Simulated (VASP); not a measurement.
# TiN (Fm-3m) in VASP: notebook

Runs on TiN. Level: PBE. Tasks: relaxation of cell and atoms, single point.

Program: VASP 6.6.1. These are calculated values, not measurements. Logs are shortened: lines on timing, memory, paths and dates and some standing lists are left out, and cuts for length are marked.

**1. The cell of the first run**

The structure is cubic, space group Fm-3m (No. 225). Conventional cell: a = 4.252 Å, b = 4.252 Å, c = 4.252 Å, α = 90.00°, β = 90.00°, γ = 90.00°. Ti (site symmetry m-3m) has 6 N at 2.13 Å within 2.8 Å. N (site symmetry m-3m) has 6 Ti at 2.13 Å within 2.8 Å.

**2. Relaxation of cell and atoms, PBE**

INCAR

```
  PREC = Accurate
  ENCUT = 600
  EDIFF = 1E-7
  ISMEAR = 0
  SIGMA = 0.1
  LREAL = False
  LASPH = True
  NELM = 120
  ALGO = Normal
  ISIF = 3
  LWAVE = False
  LCHARG = False
  GGA = PE
  IBRION = 2
  NSW = 100
  EDIFFG = -0.005
  GGA_COMPAT = False
  NELMIN = 4
```

KPOINTS

```
regular mesh
0
Gamma
  16 16 16
```

POSCAR

```
TiN
1.0
    0.0000000000      2.1259780253      2.1259780253
    2.1259780253      0.0000000000      2.1259780253
    2.1259780253      2.1259780253      0.0000000000
Ti N
1 1
Direct
    0.0000000000      0.0000000000      0.0000000000
    0.5000000000      0.5000000000      0.5000000000
```

Potentials or basis: VASP PAW PBE potentials, release 64 (Ti_sv, N).

Started as:

```bash
$ cat potpaw_PBE.64/Ti_sv/POTCAR potpaw_PBE.64/N/POTCAR > POTCAR
$ mpirun -np 1 vasp_std > vasp.out
```

OUTCAR:

```text
PREC = Accurate
   ENCUT = 600
   EDIFF = 1E-7
   ISMEAR = 0
   LREAL = False
   LASPH = True
   NELM = 120
   ISIF = 3
   GGA = PE
   IBRION = 2
   NSW = 100
   EDIFFG = -0.005
   NELMIN = 4

 ion  position               nearest neighbor table
   1  0.000  0.000  0.000-   2 2.13   2 2.13   2 2.13   2 2.13   2 2.13   2 2.13
   2  0.500  0.500  0.500-   1 2.13   1 2.13   1 2.13   1 2.13   1 2.13   1 2.13

  LATTYP: Found a face centered cubic cell.
 ALAT       =     4.2519560506

  Lattice vectors:

 A1 = (   0.0000000000,   2.1259780253,   2.1259780253)
 A2 = (   2.1259780253,   0.0000000000,   2.1259780253)
 A3 = (   2.1259780253,   2.1259780253,   0.0000000000)

Analysis of symmetry for initial positions (statically):
=====================================================================
 Subroutine PRICEL returns:
 Original cell was already a primitive cell.

 Routine SETGRP: Setting up the symmetry group for a
 face centered cubic supercell.

 Subroutine GETGRP returns: Found 48 space group operations
 (whereof 48 operations were pure point group operations)
 out of a pool of 48 trial point group operations.

The static configuration has the point symmetry O_h .

Analysis of symmetry for dynamics (positions and initial velocities):
=====================================================================
 Subroutine PRICEL returns:
 Original cell was already a primitive cell.

 Routine SETGRP: Setting up the symmetry group for a
 face centered cubic supercell.

 Subroutine GETGRP returns: Found 48 space group operations
 (whereof 48 operations were pure point group operations)
 out of a pool of 48 trial point group operations.

The dynamic configuration has the point symmetry O_h .

 Subroutine INISYM returns: Found 48 space group operations
 (whereof 48 operations are pure point group operations),
 and found     1 'primitive' translations

----------------------------------------------------------------------------------------

                                     Primitive cell

  volume of cell :      19.2179

  direct lattice vectors                    reciprocal lattice vectors
     0.000000000  2.125978025  2.125978025    -0.235185874  0.235185874  0.235185874
     2.125978025  0.000000000  2.125978025     0.235185874 -0.235185874  0.235185874
     2.125978025  2.125978025  0.000000000     0.235185874  0.235185874 -0.235185874

  length of vectors
     3.006586957  3.006586957  3.006586957     0.407353883  0.407353883  0.407353883

  position of ions in fractional coordinates (direct lattice)
     0.000000000  0.000000000  0.000000000
     0.500000000  0.500000000  0.500000000

  ion indices of the primitive-cell ions
   primitive index   ion index
                 1           1
                 2           2

----------------------------------------------------------------------------------------

 KPOINTS: regular mesh

Automatic generation of k-mesh.
 Grid dimensions read from file:
 generate k-points for:   16   16   16

 Generating k-lattice:

  Cartesian coordinates                     Fractional coordinates (reciprocal lattice)
    -0.014699117  0.014699117  0.014699117     0.062500000  0.000000000  0.000000000
     0.014699117 -0.014699117  0.014699117     0.000000000  0.062500000  0.000000000
     0.014699117  0.014699117 -0.014699117     0.000000000  0.000000000  0.062500000

  Length of vectors
     0.025459618  0.025459618  0.025459618

  Shift w.r.t. Gamma in fractional coordinates (k-lattice)
     0.000000000  0.000000000  0.000000000

 Subroutine IBZKPT returns following result:
 ===========================================

 Found    145 irreducible k-points:

 Following reciprocal coordinates:
            Coordinates               Weight
  0.000000  0.000000  0.000000      1.000000
  0.062500  0.000000  0.000000      8.000000
  0.125000  0.000000  0.000000      8.000000
  0.187500  0.000000  0.000000      8.000000
  0.250000  0.000000  0.000000      8.000000
  0.312500  0.000000  0.000000      8.000000
[... 16 lines left out ...]
 -0.125000  0.062500  0.000000     24.000000
 -0.062500  0.062500  0.000000     12.000000
 [... further k-points ...]
   k-points           NKPTS =    145   k-points in BZ     NKDIM =    145   number of bands    NBANDS=     12
   number of dos      NEDOS =    301   number of ions     NIONS =      2
   total plane-waves  NPLWV =  13824
   dimension x,y,z NGX =    24 NGY =   24 NGZ =   24
   dimension x,y,z NGXF=    48 NGYF=   48 NGZF=   48
   ions per type =               1   1
   NGX,Y,Z   is equivalent  to a cutoff of  13.27, 13.27, 13.27 a.u.
   NGXF,Y,Z  is equivalent  to a cutoff of  26.54, 26.54, 26.54 a.u.
 SYSTEM =  unknown system
   PREC   = accura    normal or accurate (medium, high low for compatibility)
   ISTART =      0    job   : 0-new  1-cont  2-samecut
   ICHARG =      2    charge: 1-file 2-atom 10-const
   ISPIN  =      1    spin polarized calculation?
   LNONCOLLINEAR =      F non collinear calculations
   LSORBIT =      F    spin-orbit coupling
   LASPH  =      T    aspherical Exc in radial PAW
   ENCUT  =  600.0 eV  44.10 Ry    6.64 a.u.   6.00  6.00  6.00*2*pi/ulx,y,z
   NELM   =    120;   NELMIN=  4; NELMDL= -5     # of ELM steps
   EDIFF  = 0.1E-06   stopping-criterion for ELM
   LREAL  =      F    real-space projection
   EDIFFG = -.5E-02   stopping-criterion for IOM
   NSW    =    100    number of steps for IOM
   IBRION =      2    ionic relax: 0-MD 1-quasi-New 2-CG
   NFREE  =      1    steps in history (QN), initial steepest desc. (CG)
   ISIF   =      3    stress and relaxation
   ISYM   =      2    0-nonsym 1-usesym 2-fastsym
   POTIM  = 0.5000    time-step for ionic-motion
   TEBEG  =    0.0;   TEEND  =   0.0 temperature during run
   PSTRESS=    0.0 pullay stress
   NELECT =      17.0000    total number of electrons
   NUPDOWN=      -1.0000    fix difference up-down
   EMIN   =  10.00;   EMAX   =-10.00  energy-range for DOS
   EFERMI =   0.00;   METHOD = LEGACY
   ISMEAR =     0;   SIGMA  =   0.10  broadening in eV -4-tet -1-fermi 0-gaus
   EFERMI_NEDOS =   21; number of points for ismear=-14 and -15
   IALGO  =     38    algorithm
   IMIX   =      4    mixing-type and parameters
     AMIX     =   0.40;   BMIX     =  1.00
     AMIX_MAG =   1.60;   BMIX_MAG =  1.00
  volume/ion in A,a.u.               =       9.61        64.84
  Fermi-wavevector in a.u.,A,eV,Ry     =   1.571529  2.969759 33.602350  2.469703
  Thomas-Fermi vector in A             =   2.673099
   LORBIT       =      0    0 simple, 1 ext, 2 COOP (PROOUT), +10 PAW based schemes
   GGA     = PE    functional components
   LHFCALC =     F    Hartree Fock is set to
   AEXX    =    0.0000 exact exchange contribution
   IVDW    =     0    specifies the selected vdW correction
   LEPSILON=     F    determine dielectric tensor
   LRPA    =     F    only Hartree local field effects (RPA)
 conjugate gradient relaxation of ions
 non-spin polarized calculation
 Gauss-broadening in eV      SIGMA  =   0.10
  energy-cutoff  :      600.00
  volume of cell :       19.22
 maximum number of plane-waves:       653
   NGX = 13   NGY = 13   NGZ = 13

--------------------------------------- Ionic step        1  -------------------------------------------

 number of electron      17.0000002 magnetization

 Free energy of the ion-electron system (eV)
  ---------------------------------------------------
  ext. energy  EPLUGINS =         0.00000000
  ---------------------------------------------------
  free energy    TOTEN  =       -19.64060968 eV

  energy without entropy =      -19.63546188  energy(sigma->0) =      -19.63803578

------------------------ aborting loop because EDIFF is reached ----------------------------------------

  FORCE on cell =-STRESS in cart. coord.  units (eV):
  Direction    XX          YY          ZZ          XY          YZ          ZX
  --------------------------------------------------------------------------------------
  -------------------------------------------------------------------------------------
  Total       -0.0769684     -0.0769684     -0.0769684     -0.0000000     -0.0000000      0.0000000
  in kB       -6.4167727     -6.4167727     -6.4167727     -0.0000000     -0.0000000      0.0000000
  external PRESSURE =      -6.4167727 kB  Pullay stress =       0.0000000 kB

 VOLUME and BASIS-vectors are now :
 -----------------------------------------------------------------------------
  energy-cutoff  :      600.00
  volume of cell :       19.22
      direct lattice vectors                 reciprocal lattice vectors
     0.000000000  2.125978025  2.125978025    -0.235185874  0.235185874  0.235185874
     2.125978025  0.000000000  2.125978025     0.235185874 -0.235185874  0.235185874
     2.125978025  2.125978025  0.000000000     0.235185874  0.235185874 -0.235185874
[... 37 lines left out ...]
 POSITION                                       TOTAL-FORCE (eV/Angst)
 -----------------------------------------------------------------------------------
      2.12203     -0.00000      2.12203        -0.000000      0.000000      0.000000
      2.12203      2.12203      2.12203         0.000000     -0.000000     -0.000000
 -----------------------------------------------------------------------------------
    total drift:                                0.000000     -0.000000     -0.000000

  FREE ENERGIE OF THE ION-ELECTRON SYSTEM (eV)
  ---------------------------------------------------
  free  energy   TOTEN  =       -19.6405283634 eV

  energy  without entropy=      -19.6353992975  energy(sigma->0) =      -19.63796383

--------------------------------------- Ionic step        3  -------------------------------------------

 number of electron      17.0000002 magnetization

 Free energy of the ion-electron system (eV)
  ---------------------------------------------------
  ext. energy  EPLUGINS =         0.00000000
  ---------------------------------------------------
  free energy    TOTEN  =       -19.64070063 eV

  energy without entropy =      -19.63556081  energy(sigma->0) =      -19.63813072

 E-fermi :  11.3873     XC(G=0): -12.9931

 val. band max:       11.3624471293   @ k =  -0.3750   0.4375   0.1875
 cond. band min:      11.3912829702   @ k =   0.4375   0.1875   0.0625
 fundamental gap:      0.0288358409
 Fermi energy:        11.3872513174

 k-point     1 :       0.0000    0.0000    0.0000
  band No.  band energies     occupation
      1     -46.4966      2.00000
      2     -22.4800      2.00000
      3     -22.4800      2.00000
      4     -22.4800      2.00000
      5      -5.6897      2.00000
      6       9.3447      2.00000
      7       9.3447      2.00000
      8       9.3447      2.00000
      9      10.7716      2.00000
     10      10.7716      2.00000
     11      10.7716      2.00000
     12      11.9541      0.00000

 k-point     2 :       0.0625    0.0000    0.0000
  band No.  band energies     occupation
      1     -46.4930      2.00000
      2     -22.5052      2.00000
      3     -22.4821      2.00000
      4     -22.4821      2.00000
      5      -5.6142      2.00000
      6       8.8992      2.00000
      7       9.0141      2.00000
      8       9.0141      2.00000
      9      10.8866      2.00000
     10      10.8866      2.00000
     11      10.9999      2.00000
     12      12.2964      0.00000
[... 316 lines left out ...]
 k-point    24 :      -0.0625    0.0625    0.0000
  band No.  band energies     occupation
      1     -46.4872      2.00000
      2     -22.5402      2.00000
      3     -22.4955      2.00000
      4     -22.4810      2.00000
      5      -5.4921      2.00000
      6       8.2795      2.00000
      7       8.5094      2.00000
      8       8.8207      2.00000
      9      10.8874      2.00000
     10      11.1721      1.99766
     11      11.2830      1.85952
     12      12.3853      0.00000

 [... further k-points ...]

------------------------ aborting loop because EDIFF is reached ----------------------------------------

  FORCE on cell =-STRESS in cart. coord.  units (eV):
  Direction    XX          YY          ZZ          XY          YZ          ZX
  --------------------------------------------------------------------------------------
  -------------------------------------------------------------------------------------
  Total        0.0062440      0.0062440      0.0062440      0.0000000      0.0000000      0.0000000
  in kB        0.5217757      0.5217757      0.5217757      0.0000000      0.0000000      0.0000000
  external PRESSURE =       0.5217757 kB  Pullay stress =       0.0000000 kB

 VOLUME and BASIS-vectors are now :
 -----------------------------------------------------------------------------
  energy-cutoff  :      600.00
  volume of cell :       19.17
      direct lattice vectors                 reciprocal lattice vectors
    -0.000000000  2.124318212  2.124318212    -0.235369634  0.235369634  0.235369634
     2.124318212 -0.000000000  2.124318212     0.235369634 -0.235369634  0.235369634
     2.124318212  2.124318212  0.000000000     0.235369634  0.235369634 -0.235369634

 POSITION                                       TOTAL-FORCE (eV/Angst)
 -----------------------------------------------------------------------------------
     -0.00000      0.00000      0.00000         0.000000     -0.000000      0.000000
      2.12432      2.12432      2.12432        -0.000000      0.000000     -0.000000
 -----------------------------------------------------------------------------------
    total drift:                                0.000000     -0.000000     -0.000000

  FREE ENERGIE OF THE ION-ELECTRON SYSTEM (eV)
  ---------------------------------------------------
  free  energy   TOTEN  =       -19.6407006301 eV

  energy  without entropy=      -19.6355608055  energy(sigma->0) =      -19.63813072

 reached required accuracy - stopping structural energy minimisation
```

Wall time 66 s (1 thread of Intel Xeon 8481C, shared host); peak memory 0.17 GiB.

What came out:

- Free energy: -19.6407 eV
- Relaxed volume: 9.59 Å³/atom
- Relaxed cell: a = 3.004 Å, b = 3.004 Å, c = 3.004 Å, α = 60.00°, β = 60.00°, γ = 60.00°
- Space group after relaxing (to 0.1 Å): Fm-3m (No. 225)
- Energy gained by relaxing: 0.0 meV/atom
- Ionic steps: 3
- Pressure after relaxing: 0.1 GPa
- Band gap on the k mesh: zero (an odd number of electrons rules out a gap without spin polarisation)

Final structure:
```xyz
2
Lattice="0.0000 2.1243 2.1243 2.1243 0.0000 2.1243 2.1243 2.1243 0.0000" Properties=species:S:1:pos:R:3 pbc="T T T"
Ti    0.0000    0.0000    0.0000
N     2.1243    2.1243    2.1243
```

Caveat: an odd number of electrons without spin polarisation forces a metal; a magnetic or distorted state may lie lower.

**3. Single point, PBE**

This run uses another cell than the first one, of 9.57 Å³/atom.

INCAR

```
SYSTEM = TiN
PREC = Accurate
ENCUT = 600
EDIFF = 1E-6
ISMEAR = 0
SIGMA = 0.1
LREAL = .False.
LASPH = .True.
NELM = 120
ALGO = Normal
ISIF = 2
LWAVE = .False.
LCHARG = .False.
GGA = PE
NBANDS = 16
GGA_COMPAT = .False.
```

KPOINTS

```
regular mesh
0
Gamma
  16 16 16
  0 0 0
```

POSCAR

```
TiN
1.0
    0.0000000000      2.1234402466      2.1234402466
    2.1234402466      0.0000000000      2.1234402466
    2.1234402466      2.1234402466      0.0000000000
Ti N
1 1
Direct
    0.0000000000      0.0000000000      0.0000000000
    0.5000000000      0.5000000000      0.5000000000
```

Potentials or basis: VASP PAW PBE potentials, release 64 (Ti_sv, N).

Started as:

```bash
$ cat potpaw_PBE.64/Ti_sv/POTCAR potpaw_PBE.64/N/POTCAR > POTCAR
$ mpirun -np 1 vasp_std > vasp.out
```

Wall time 41 s (1 thread of Intel Xeon 8481C, shared host); peak memory 0.18 GiB.

Results (log left out):

| Item | Value |
| --- | --- |
| Free energy | -19.6405 eV |
| Pressure | 0.3 GPa |
| Band gap on the k mesh | zero (an odd number of electrons rules out a gap without spin polarisation) |

Levels at points of the mesh, in eV from the Fermi level:
```
           k point  band 4  band 5  band 6  band 7  band 8  band 9  band 10  band 11  band 12  band 13
(0.00, 0.00, 0.00)  -33.86  -17.08   -2.04   -2.04   -2.04   -0.62    -0.62    -0.62     0.57     0.57
(0.50, 0.00, 0.00)  -33.92  -14.65   -8.06   -5.46   -5.46    1.66     1.66     2.33     5.69     5.69
(0.50, 0.50, 0.00)  -34.07  -15.68   -5.83   -3.23   -3.23   -3.05     1.62     2.36     2.36     3.57
```

Caveat: an odd number of electrons without spin polarisation forces a metal; a magnetic or distorted state may lie lower.

The gap in the log of VASP goes by the Fermi energy; the results here count the filled bands.